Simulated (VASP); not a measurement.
Input of a VASP 6.6.1 run:

INCAR

```
PREC = Accurate
ENCUT = 520
EDIFF = 1E-7
ISMEAR = 0
SIGMA = 0.1
LREAL = F
LASPH = T
NELM = 60
ALGO = Normal
ISIF = 2
LWAVE = F
LCHARG = F
GGA = PE
NBANDS = 17
```

File KPOINTS:

```
Automatic mesh
0
Gamma
  16 16 16
```

File POSCAR:

```
MgF
1.0
    1.4290555974     -7.6671358992      0.0000000000
    1.4290555974      7.6671358992      0.0000000000
    0.0000000000      0.0000000000      2.8621902177
Mg F
2 2
Direct
    0.3331531279      0.6668468721      0.7500000000
    0.6668468721      0.3331531279      0.2500000000
    0.1083900261      0.8916099739      0.7500000000
    0.8916099739      0.1083900261      0.2500000000
```

Potentials or basis: VASP PAW PBE potentials, release 64 (Mg, F).

The run is started by

```bash
$ cat potpaw_PBE.64/Mg/POTCAR potpaw_PBE.64/F/POTCAR > POTCAR
$ mpirun -np 1 vasp_std > vasp.out
```

(1) Estimate the band gap on the k mesh.

(2) What does it give for the largest force?

(3) Estimate the pressure.

Answers

(1) zero (bands 9 and 10 overlap by 3.07 eV).

(2) 0.022 eV/Å.

(3) -0.4 GPa.

The PBE single point behind this (4 atoms in its input) took 12 min of wall time on one MPI rank of Intel Xeon Platinum 8488C (Sapphire Rapids). The host was shared with other jobs.
